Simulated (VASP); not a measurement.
# AlN (Fm-3m) in VASP: notebook, part 2 of 2

VASP 6.6.1. The steps go on from the part before.

## (4) Dielectric tensor, PBE

Input file INCAR:

```
SYSTEM = AlN
PREC     = Accurate       ! precision mode
ENCUT    = 520            ! plane-wave cutoff, eV
EDIFF    = 1E-8           ! SCF threshold, eV
ISMEAR   = 0              ! smearing method
SIGMA    = 0.01           ! smearing width, eV
LREAL    = .FALSE.        ! projectors in reciprocal space
LASPH    = .TRUE.         ! aspherical terms in the spheres
NELM     = 100            ! most SCF steps
ALGO     = Normal         ! electronic algorithm
ISIF     = 2              ! what is computed and relaxed
LWAVE    = .FALSE.        ! write WAVECAR
LCHARG   = .FALSE.        ! write CHGCAR
GGA      = PE             ! functional
LEPSILON = .TRUE.         ! dielectric tensor by DFPT
```

Input file KPOINTS:

```
Automatic mesh
0
G
  11 11 11
  0 0 0
```

Input file POSCAR:

```
AlN
1.0
    0.0000000000      2.0345180000      2.0345180000
    2.0345180000      0.0000000000      2.0345180000
    2.0345180000      2.0345180000      0.0000000000
Al N
1 1
Direct
    0.5000000000      0.5000000000      0.5000000000
    0.0000000000      0.0000000000      0.0000000000
```

Potentials or basis: VASP PAW PBE potentials, release 64 (Al, N).

Run with:

```sh
cat potpaw_PBE.64/Al/POTCAR potpaw_PBE.64/N/POTCAR > POTCAR
mpirun -np 1 vasp_std > vasp.out
```

OUTCAR:

```text
SYSTEM = AlN
   PREC = Accurate
   ENCUT = 520
   EDIFF = 1E-8
   ISMEAR = 0
   LREAL = .FALSE.
   LASPH = .TRUE.
   NELM = 100
   ISIF = 2
   GGA = PE
   LEPSILON = .TRUE.

 ion  position               nearest neighbor table
   1  0.500  0.500  0.500-   2 2.03   2 2.03   2 2.03   2 2.03   2 2.03   2 2.03
   2  0.000  0.000  0.000-   1 2.03   1 2.03   1 2.03   1 2.03   1 2.03   1 2.03

  LATTYP: Found a face centered cubic cell.
 ALAT       =     4.0690360000

  Lattice vectors:

 A1 = (   0.0000000000,   2.0345180000,   2.0345180000)
 A2 = (   2.0345180000,   0.0000000000,   2.0345180000)
 A3 = (   2.0345180000,   2.0345180000,   0.0000000000)

Analysis of symmetry for initial positions (statically):
=====================================================================
 Subroutine PRICEL returns:
 Original cell was already a primitive cell.

 Routine SETGRP: Setting up the symmetry group for a
 face centered cubic supercell.

 Subroutine GETGRP returns: Found 48 space group operations
 (whereof 48 operations were pure point group operations)
 out of a pool of 48 trial point group operations.

The static configuration has the point symmetry O_h .

Analysis of symmetry for dynamics (positions and initial velocities):
=====================================================================
 Subroutine PRICEL returns:
 Original cell was already a primitive cell.

 Routine SETGRP: Setting up the symmetry group for a
 face centered cubic supercell.

 Subroutine GETGRP returns: Found 48 space group operations
 (whereof 48 operations were pure point group operations)
 out of a pool of 48 trial point group operations.

The dynamic configuration has the point symmetry O_h .

 Subroutine INISYM returns: Found 48 space group operations
 (whereof 48 operations are pure point group operations),
 and found     1 'primitive' translations

----------------------------------------------------------------------------------------

                                     Primitive cell

  volume of cell :      16.8428

  direct lattice vectors                    reciprocal lattice vectors
     0.000000000  2.034518000  2.034518000    -0.245758455  0.245758455  0.245758455
     2.034518000  0.000000000  2.034518000     0.245758455 -0.245758455  0.245758455
     2.034518000  2.034518000  0.000000000     0.245758455  0.245758455 -0.245758455

  length of vectors
     2.877242948  2.877242948  2.877242948     0.425666130  0.425666130  0.425666130

  position of ions in fractional coordinates (direct lattice)
     0.500000000  0.500000000  0.500000000
     0.000000000  0.000000000  0.000000000

  ion indices of the primitive-cell ions
   primitive index   ion index
[... 129 lines left out ...]
      4       9.7178      2.00000
      5      15.1241      0.00000
      6      21.8233      0.00000
      7      21.8233      0.00000
      8      21.8233      0.00000
[... 243 lines left out ...]
 k-point    24 :      -0.1818    0.1818    0.0000
  band No.  band energies     occupation
      1      -6.0006      2.00000
      2       5.2644      2.00000
      3       7.2706      2.00000
      4       9.1941      2.00000
      5      17.9719      0.00000
      6      19.5542      0.00000
      7      20.7381      0.00000
      8      22.2128      0.00000

 [... further k-points ...]

  FORCE on cell =-STRESS in cart. coord.  units (eV):
  Direction    XX          YY          ZZ          XY          YZ          ZX
  --------------------------------------------------------------------------------------
  -------------------------------------------------------------------------------------
  Total        0.0010094      0.0010094      0.0010094     -0.0000000     -0.0000000      0.0000000
  in kB        0.0960216      0.0960216      0.0960216     -0.0000000     -0.0000000      0.0000000
  external PRESSURE =       0.0960216 kB  Pullay stress =       0.0000000 kB

 VOLUME and BASIS-vectors are now :
 -----------------------------------------------------------------------------
  energy-cutoff  :      520.00
  volume of cell :       16.84
      direct lattice vectors                 reciprocal lattice vectors
     0.000000000  2.034518000  2.034518000    -0.245758455  0.245758455  0.245758455
     2.034518000  0.000000000  2.034518000     0.245758455 -0.245758455  0.245758455
     2.034518000  2.034518000  0.000000000     0.245758455  0.245758455 -0.245758455

 POSITION                                       TOTAL-FORCE (eV/Angst)
 -----------------------------------------------------------------------------------
      2.03452      2.03452      2.03452         0.000000     -0.000000      0.000000
      0.00000      0.00000      0.00000        -0.000000      0.000000     -0.000000
 -----------------------------------------------------------------------------------
    total drift:                                0.000000     -0.000000     -0.000000

  FREE ENERGIE OF THE ION-ELECTRON SYSTEM (eV)
  ---------------------------------------------------
  free  energy   TOTEN  =       -14.5459328613 eV

  energy  without entropy=      -14.5459328613  energy(sigma->0) =      -14.54593286

 HEAD OF MICROSCOPIC STATIC DIELECTRIC TENSOR (INDEPENDENT PARTICLE, excluding Hartree and local field effects)
 ------------------------------------------------------
           5.331358     0.000000     0.000000
           0.000000     5.331358     0.000000
          -0.000000    -0.000000     5.331358
 ------------------------------------------------------

 Free energy of the ion-electron system (eV)
  ---------------------------------------------------
  ---------------------------------------------------
  free energy    TOTEN  =        -0.21222230 eV

  energy without entropy =       -0.21222230

------------------------ aborting loop because EDIFF is reached ----------------------------------------

--------------------------------------- Ionic step        2  -------------------------------------------

------------------------ aborting loop because EDIFF is reached ----------------------------------------

--------------------------------------- Ionic step        3  -------------------------------------------

 Free energy of the ion-electron system (eV)
  ---------------------------------------------------
  ---------------------------------------------------
  free energy    TOTEN  =        -0.21222229 eV

  energy without entropy =       -0.21222229

------------------------ aborting loop because EDIFF is reached ----------------------------------------

 PIEZOELECTRIC TENSOR FIELD DIRECTION 3  (e Angst)
 -----------------------------------------------------------------------------
     0.00002  0.00000  0.00000           ( -0.00001  0.00000  0.00000)
     0.00000  0.00002  0.00000           (  0.00000 -0.00001  0.00000)
     0.00000 -0.00000 -0.00031           (  0.00000  0.00000 -0.00001)

 PIEZOELECTRIC TENSOR FIELD DIRECTION 3  (C/m^2)
 -----------------------------------------------------------------------------
     0.00002  0.00000  0.00000
     0.00000  0.00002  0.00000
     0.00000 -0.00000 -0.00030

 MACROSCOPIC STATIC DIELECTRIC TENSOR (including local field effects in DFT)
 ------------------------------------------------------
           5.186841    -0.000000     0.000000
          -0.000000     5.186841     0.000000
          -0.000000    -0.000000     5.186841
 ------------------------------------------------------

 PIEZOELECTRIC TENSOR (including local field effects)  for field in x, y, z        (e  Angst)
          XX          YY          ZZ          XY          YZ          ZX
  --------------------------------------------------------------------------------
  x     0.00000     0.00000     0.00000     0.00000     0.00000     0.00000
  y     0.00000     0.00000     0.00000     0.00000     0.00000     0.00000
  z     0.00000     0.00000     0.00000     0.00000     0.00000     0.00000

 PIEZOELECTRIC TENSOR (including local field effects)  for field in x, y, z        (C/m^2)
          XX          YY          ZZ          XY          YZ          ZX
  --------------------------------------------------------------------------------
  x     0.00000     0.00000     0.00000     0.00000     0.00000     0.00000
  y     0.00000     0.00000     0.00000     0.00000     0.00000     0.00000
  z     0.00000     0.00000     0.00000     0.00000     0.00000     0.00000

 BORN EFFECTIVE CHARGES (including local field effects) (in |e|, cummulative output)
 ---------------------------------------------------------------------------------
 ion    1
    1     2.98070     0.00000     0.00000
    2    -0.00000     2.98070     0.00000
    3     0.00000     0.00000     2.98070
 ion    2
    1    -2.98070    -0.00000     0.00000
    2     0.00000    -2.98070     0.00000
    3     0.00000     0.00000    -2.98070
```

Wall time 1.9 min (1 thread of Intel Xeon 8259CL, shared host); peak memory 0.18 GiB.

What came out:

```yaml
Band_gap_on_the_k_mesh: 4.55 eV, indirect (least direct gap 5.41 eV)
Electronic_dielectric_tensor_diagonal: 5.19
Born_charges_mean_of_the_diagonal: Al +2.98; N -2.98 e
```

Levels at points of the mesh, in eV from the valence-band top:
```csv
k point,band 2,band 3,band 4,band 5,band 6,band 7
"(0.00, 0.00, 0.00)",0.00,0.00,0.00,5.41,12.11,12.11
```

Electronic dielectric tensor:
```
5.19 0.00 0.00
0.00 5.19 0.00
0.00 0.00 5.19
```

Born effective charge tensors (e):
atom 1, Al
```
2.98 0.00 0.00
0.00 2.98 0.00
0.00 0.00 2.98
```
atom 2, N
```
-2.98  0.00  0.00
 0.00 -2.98  0.00
 0.00  0.00 -2.98
```

## (5) Elastic constants, LDA

Input file INCAR:

```
SYSTEM = AlN
ALGO = Normal
EDIFF = 1E-8
ENCUT = 600
IBRION = 6
ISIF = 3
ISMEAR = 0
LASPH = .TRUE.
LCHARG = .FALSE.
LREAL = .FALSE.
LWAVE = .FALSE.
NBANDS = 11
NELM = 100
NFREE = 2
NSW = 1
POTIM = 0.015
PREC = Accurate
SIGMA = 0.01
```

Input file KPOINTS:

```
k-points
0
G
  8 8 8
  0 0 0
```

POSCAR is that of step 4.

Potentials or basis: VASP PAW LDA potentials, release 64 (Al, N).

Run with:

```sh
cat potpaw_LDA.64/Al/POTCAR potpaw_LDA.64/N/POTCAR > POTCAR
mpirun -np 1 vasp_std > vasp.out
```

OUTCAR:

```text
SYSTEM = AlN
   EDIFF = 1E-8
   ENCUT = 600
   IBRION = 6
   ISIF = 3
   ISMEAR = 0
   LASPH = .TRUE.
   LREAL = .FALSE.
   NELM = 100
   NFREE = 2
   NSW = 1
   POTIM = 0.015
   PREC = Accurate

 ion  position               nearest neighbor table
   1  0.500  0.500  0.500-   2 2.03   2 2.03   2 2.03   2 2.03   2 2.03   2 2.03
   2  0.000  0.000  0.000-   1 2.03   1 2.03   1 2.03   1 2.03   1 2.03   1 2.03

  LATTYP: Found a face centered cubic cell.
 ALAT       =     4.0690360000

  Lattice vectors:

 A1 = (   0.0000000000,   2.0345180000,   2.0345180000)
 A2 = (   2.0345180000,   0.0000000000,   2.0345180000)
 A3 = (   2.0345180000,   2.0345180000,   0.0000000000)

Analysis of symmetry for initial positions (statically):
=====================================================================
 Subroutine PRICEL returns:
 Original cell was already a primitive cell.

 Routine SETGRP: Setting up the symmetry group for a
 face centered cubic supercell.

 Subroutine GETGRP returns: Found 48 space group operations
 (whereof 48 operations were pure point group operations)
 out of a pool of 48 trial point group operations.

The static configuration has the point symmetry O_h .

Analysis of symmetry for dynamics (positions and initial velocities):
=====================================================================
[... 702 lines left out ...]
  Total       -1.0960793     -1.1094447     -1.1094447      0.0000000      0.0000000      0.0000000
  in kB     -104.2648588   -105.5362435   -105.5362435      0.0000000      0.0000000      0.0000000
  external PRESSURE =    -105.1124486 kB  Pullay stress =       0.0000000 kB
[... 17 lines left out ...]
  FREE ENERGIE OF THE ION-ELECTRON SYSTEM (eV)
  ---------------------------------------------------
  free  energy   TOTEN  =       -16.2080506875 eV

  energy  without entropy=      -16.2080506875  energy(sigma->0) =      -16.20805069

 INTERNAL STRAIN TENSORS FROM STRAINED CELLS
 ============================================

 INTERNAL STRAIN TENSOR FOR ION    1 for displacements in x,y,z  (eV/Angst):
          X           Y           Z          XY          YZ          ZX
  --------------------------------------------------------------------------------
  x    -0.00000     0.00000    -0.00000     0.00000    -0.00000     0.00000
  y    -0.00000     0.00000     0.00000     0.00000     0.00000     0.00000
  z    -0.00000    -0.00000    -0.00000    -0.00000    -0.00000     0.00000

 INTERNAL STRAIN TENSORS FROM DISPLACED ATOMS
 ============================================

 INTERNAL STRAIN TENSOR FOR ION    1 for displacements in x,y,z  (eV/Angst):
          X           Y           Z          XY          YZ          ZX
  --------------------------------------------------------------------------------
  x     0.00000     0.00000     0.00000     0.00000     0.00000     0.00000
  y     0.00000     0.00000     0.00000     0.00000     0.00000     0.00000
  z     0.00000     0.00000     0.00000     0.00000     0.00000     0.00000

 INTERNAL STRAIN TENSOR FOR ION    2 for displacements in x,y,z  (eV/Angst):
          X           Y           Z          XY          YZ          ZX
  --------------------------------------------------------------------------------
  x     0.00000     0.00000     0.00000     0.00000     0.00000     0.00000
  y     0.00000     0.00000     0.00000     0.00000     0.00000     0.00000
  z     0.00000     0.00000     0.00000     0.00000     0.00000     0.00000

 Eigenvectors and eigenvalues of the dynamical matrix
 ----------------------------------------------------

   1 f  =   12.922689 THz    81.195652 2PiTHz  431.054519 cm-1    53.443925 meV
             X         Y         Z           dx          dy          dz
      2.034518  2.034518  2.034518    -0.584496    0.000000    0.000000
      0.000000  0.000000  0.000000     0.811397    0.000000    0.000000
[... 21 lines left out ...]
   6 f/i=    0.000038 THz     0.000237 2PiTHz    0.001259 cm-1     0.000156 meV
             X         Y         Z           dx          dy          dz
      2.034518  2.034518  2.034518     0.000000    0.000000    0.811397
      0.000000  0.000000  0.000000     0.000000    0.000000    0.584496

--------------------------------------------------------------------------------------------------------

 ELASTIC MODULI CONTR FROM IONIC RELAXATION (kBar)
 Direction    XX          YY          ZZ          XY          YZ          ZX
 --------------------------------------------------------------------------------
 XX           0.0000      0.0000      0.0000      0.0000      0.0000      0.0000
 YY           0.0000      0.0000      0.0000      0.0000      0.0000      0.0000
 ZZ           0.0000      0.0000      0.0000      0.0000      0.0000      0.0000
 XY           0.0000      0.0000      0.0000      0.0000      0.0000      0.0000
 YZ           0.0000      0.0000      0.0000      0.0000      0.0000      0.0000
 ZX           0.0000      0.0000      0.0000      0.0000      0.0000      0.0000
 --------------------------------------------------------------------------------

 TOTAL ELASTIC MODULI (kBar)
 Direction    XX          YY          ZZ          XY          YZ          ZX
 --------------------------------------------------------------------------------
 XX        4049.8262   1646.6659   1646.6659      0.0000      0.0000     -0.0000
 YY        1646.6659   4049.8262   1646.6659      0.0000      0.0000     -0.0000
 ZZ        1646.6659   1646.6659   4049.8262      0.0000      0.0000     -0.0000
 XY           0.0000      0.0000      0.0000   3069.4926      0.0000     -0.0000
 YZ           0.0000      0.0000      0.0000      0.0000   3069.4926     -0.0000
 ZX          -0.0000     -0.0000     -0.0000     -0.0000     -0.0000   3069.4926
 --------------------------------------------------------------------------------
```

Wall time 3.4 min (1 thread of Intel Xeon 8259CL, shared host); peak memory 0.18 GiB.

What came out:

```yaml
Elastic_constants_C11_C12_C44: 394, 154, 307 GPa
Voigt_bulk_modulus: 234 GPa
Highest_phonon_frequency_at_Γ_LO-TO_splitting_left_out: 431 cm⁻¹
```

Phonon frequencies in cm⁻¹ (negative: imaginary):
```tsv
q point	frequencies
(0.000, 0.000, 0.000)	0 0 0 431 431 431
```

Elastic tensor in Voigt notation (GPa, in the Cartesian axes of the cell as first typed):
```
394 154 154   0   0   0
154 394 154   0   0   0
154 154 394   0   0   0
  0   0   0 307   0   0
  0   0   0   0 307   0
  0   0   0   0   0 307
```

Clamped-ion elastic tensor (GPa):
```
394 154 154   0   0   0
154 394 154   0   0   0
154 154 394   0   0   0
  0   0   0 307   0   0
  0   0   0   0 307   0
  0   0   0   0   0 307
```

Note on the elastic constants: the cell is under a tension of 10.5 GPa (a pressure of −10.5 GPa), the mean of the first three numbers on the first "in kB" line of OUTCAR. That line isn't among those quoted here. By the convention of its IBRION = 6 tables, VASP leaves the pressure out of the nine constants of the upper-left block (C11, C12, …, C33). The slopes of stress against strain, which give the moduli and decide stability, include it. So 10.5 GPa was taken from those nine, and the others, such as C44, are unchanged. That makes C11 394 GPa in place of 405, and the Voigt bulk modulus 234 GPa in place of 245. The table in the OUTCAR excerpt is as VASP printed it.

Caveat: the cell is under stress, which shifts elastic constants.

## (6) Elastic constants, PBE

Input file INCAR:

```
PREC = Accurate
ENCUT = 600
EDIFF = 1E-8
ISMEAR = 0
SIGMA = 0.01
LREAL = False
LASPH = True
NELM = 100
ALGO = Normal
ISIF = 3
LWAVE = False
LCHARG = True
GGA = PE
NBANDS = 11
IBRION = 6
NFREE = 2
POTIM = 0.015
NSW = 1
```

Input file KPOINTS:

```
Automatic mesh
0
Gamma
  8 8 8
```

POSCAR is that of step 5.

Potentials or basis: VASP PAW PBE potentials, release 64 (Al, N).

Run with:

```sh
cat potpaw_PBE.64/Al/POTCAR potpaw_PBE.64/N/POTCAR > POTCAR
mpirun -np 1 vasp_std > vasp.out
```

Wall time 3.5 min (1 thread of Intel Xeon 8259CL, shared host); peak memory 0.19 GiB.

The run converged. Its results:

```yaml
Elastic_constants_C11_C12_C44: 422, 167, 306 GPa
Voigt_bulk_modulus: 252 GPa
Highest_phonon_frequency_at_Γ_LO-TO_splitting_left_out: 441 cm⁻¹
```

Phonon frequencies in cm⁻¹ (negative: imaginary):
```
              q point        frequencies
(0.000, 0.000, 0.000)  0 0 0 441 441 441
```

Elastic tensor in Voigt notation (GPa, in the Cartesian axes of the cell as first typed):
```
422 167 167   0   0   0
167 422 167   0   0   0
167 167 422   0   0   0
  0   0   0 306   0   0
  0   0   0   0 306   0
  0   0   0   0   0 306
```

Clamped-ion elastic tensor (GPa):
```
422 167 167   0   0   0
167 422 167   0   0   0
167 167 422   0   0   0
  0   0   0 306   0   0
  0   0   0   0 306   0
  0   0   0   0   0 306
```

Note on the elastic constants: here the cell is under a tension of 0.15 GPa (a pressure of −0.15 GPa), so 0.15 GPa was taken from the nine constants of the upper-left block (C11, C12, …, C33). That makes C11 422 GPa in place of 423.

## (7) The runs side by side

```csv
task,level,potentials or basis,k mesh,cutoff (eV),ions in elastic constants,gap on the mesh (eV)
vibrations by perturbation theory,PBE,"VASP PAW PBE potentials, release 64 (Al, N)",8 × 8 × 8,520,-,-
dielectric tensor,LDA,"VASP PAW LDA potentials, release 64 (Al, N)",11 × 11 × 11,520,-,4.41
dielectric tensor,PBE,"VASP PAW PBE potentials, release 64 (Al, N)",11 × 11 × 11,520,-,4.55
elastic constants,LDA,"VASP PAW LDA potentials, release 64 (Al, N)",8 × 8 × 8,600,relaxed,-
elastic constants,PBE,"VASP PAW PBE potentials, release 64 (Al, N)",8 × 8 × 8,600,relaxed,-
```

Alike in all rows: no spin polarisation; cell as given; smearing gaussian 0.01 eV.

Caveats: the cell is under stress, which shifts elastic constants (some runs).

Absolute energies hang on the potentials; compare differences alone.
